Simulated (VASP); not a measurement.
**Mn3AgC: single point with PBE**

The system is Mn3AgC.

```
Ag C Mn
1.0
     3.95510    0.00000    0.00000
     0.00000    3.95510    0.00000
     0.00000    0.00000    3.95510
Ag C Mn
1 1 3
Direct
  0.00000 0.00000 0.00000
  0.50000 0.50000 0.50000
  0.50000 0.50000 0.00000
  0.50000 0.00000 0.50000
  0.00000 0.50000 0.50000
```

```yaml
Program: VASP 6.6.1
Task: single point
Functional: PBE
Potentials_or_basis: VASP PAW PBE potentials, release 64 (Ag, C, Mn_pv)
Cutoff: 520 eV
k_mesh: 10 × 10 × 10
Occupations: gaussian, width 0.1 eV
Spin: collinear spin
Starting_moments: "[0.01, -0.06, 0.66, 0.66, 0.66] μB"
Fixed_moment: 1.88 μB
```

```json
{
 "Pressure": "-15.5 GPa",
 "Net moment": "1.88 μB per cell",
 "Site moments": "Ag -0.00; C -0.05; Mn +0.66 μB",
 "Valence electrons inside the program's atomic spheres": "Ag 9.96; C 2.42; Mn 11.72"
}
```

Run time: 4.2 min on 1 thread of AMD EPYC 7R13 (shared host), peak memory 0.33 GiB.

Caveat: the cell stands under tension; the total moment is fixed, so each spin has its own Fermi level and the state may be an excited one.
